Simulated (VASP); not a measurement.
Write the native input for VASP 6.6.1 that does the following.

| Property | Result |
| --- | --- |
| Task | single point |
| Functional | PBE |
| Potentials or basis | VASP PAW PBE potentials, release 64 (In_d) |
| Cutoff | 520 eV |
| k mesh | 9 × 9 × 9 |
| Occupations | fermi-dirac, width 0.05 eV |
| Spin | no spin polarisation |
| Dipole correction | no |
| Further INCAR settings | ALGO = Normal; EDIFF = 1e-06; NBANDS = 20 |

The structure of In lies in POSCAR:

```
In
1.0
    0.0000000000      3.4307661018      3.4307661018
    3.4307661018      0.0000000000      3.4307661018
    3.4307661018      3.4307661018      0.0000000000
In
2
Direct
    0.0000000000      0.0000000000      0.0000000000
    0.2500000000      0.2500000000      0.2500000000
```

This cell differs from its parent crystal: volume scaled by 1.06.

One way to write it, as run:

INCAR

```
PREC = Accurate ; ENCUT = 520
EDIFF = 1E-6 ; ISMEAR = -1
SIGMA = 0.05 ; LREAL = False
LASPH = True ; NELM = 60
ALGO = Normal ; ISIF = 2
LWAVE = False ; LCHARG = False
GGA = PE ; NBANDS = 20
```

KPOINTS

```
regular mesh
0
Gamma
  9 9 9
```

Potentials or basis: VASP PAW PBE potentials, release 64 (In_d).

Run with:

```console
$ cat potpaw_PBE.64/In_d/POTCAR > POTCAR
$ mpirun -np 1 vasp_std > vasp.out
```

Results of the run:

* Pressure: -1.2 GPa
* Band gap on the k mesh: zero (band 13 reaches 5.31 eV, above the bottom of band 14 at 2.55 eV)

Caveat: spin-orbit coupling is left out, which moves the levels of the heavy elements.

It took 23 s on 1 thread of Intel(R) Xeon(R) Platinum 8559C (Emerald Rapids), with other jobs on the host, peak memory 0.22 GiB.
